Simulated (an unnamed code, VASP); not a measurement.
# Na3Rh in VASP and in the unnamed code

The input INCAR:

```
SYSTEM = Na3Rh
ALGO = Normal ; EDIFF = 1E-7
EDIFFG = -0.04 ; ENCUT = 1130
GGA = PE ; GGA_COMPAT = .FALSE.
IBRION = 2 ; ISIF = 3
ISMEAR = 0 ; LASPH = .TRUE.
LCHARG = .FALSE. ; LREAL = .FALSE.
LWAVE = .FALSE. ; NELM = 120
NELMIN = 4 ; NSW = 90
PREC = Accurate ; SIGMA = 0.1
```

Contents of KPOINTS:

```
k-points
0
G
  4 4 4
  0 0 0
```

File POSCAR:

```
Na3Rh
1.0
    4.1846053971      0.0000000000      0.0000000000
    0.0000000000      4.1846053971      0.0000000000
    0.0000000000      0.0000000000      4.1846053971
Na Rh
3 1
Direct
    0.0000000000      0.5000000000      0.5000000000
    0.5000000000      0.0000000000      0.5000000000
    0.5000000000      0.5000000000      0.0000000000
    0.0000000000      0.0000000000      0.0000000000
```

Input for the unnamed code:

```yaml
crystal:
  lattice:
    - [4.1846053971, 0.0, 0.0]
    - [0.0, 4.1846053971, 0.0]
    - [0.0, 0.0, 4.1846053971]
  atoms:
    - { symbol: Na, position: [0.0, 0.5, 0.5] }
    - { symbol: Na, position: [0.5, 0.0, 0.5] }
    - { symbol: Na, position: [0.5, 0.5, 0.0] }
    - { symbol: Rh, position: [0.0, 0.0, 0.0] }
basis:
  ecutwfc: 420
kpoints:
  mp_grid: { grid: [4, 4, 4] }
hamiltonian:
  xc: pbe
scf:
  occupations: { method: gaussian, width: 0.1 }
  lower_state_search: "off"
output:
  forces: true
  stress: true
  eigenvalues: true
relax:
  adjacent_minimum: "off"
  f_tol: 0.04
  max_steps: 70
  cell: { stress_tol: 0.4 }
```

Alike in both runs: task relaxation of cell and atoms; functional PBE; k mesh 4 × 4 × 4; occupations gaussian, width 0.1 eV; no spin polarisation.

|  | VASP | unnamed code |
| --- | --- | --- |
| version | VASP 6.6.1 | unnamed code |
| potentials or method | VASP PAW PBE potentials, release 64 (Na_sv, Rh_sv_GW) | scalar-relativistic, plane waves, PAW |
| plane-wave cutoff (eV) | 1130 | 420 |
| valence electrons in the cell | 44 | 44 |

|  | VASP | unnamed code | unnamed code less VASP |
| --- | --- | --- | --- |
| gap on the k mesh at the Fermi level, each at its own relaxed structure (eV) | none | none | - |
| relaxed volume (Å³/atom) | 22.18 | 22.50 | +0.323 |
| relaxed length of the cell vector where the two differ most in proportion (Å) | 4.460 | 4.481 | +0.0216 |

A gap of «none» marks a metal or a gap that the smearing closes.

The k mesh is coarse, so the values compare programs but aren't converged. Noted on VASP's run: the volume moved by over 15 %.

How long it took:

- unnamed code: 8.1 s of wall time on 1 thread of an Arm Neoverse V1, started by `dft run input.yaml --threads 1 --pin off --max-ram 2560MiB --backend cpu --events-out ev --progress --plain --runs-dir out`.

Each time is that of a single run on a shared host, so it is rough. The unnamed code's time covers its whole relaxation, of 5 steps. The unnamed code was a development build. These times show the scale of the cost.
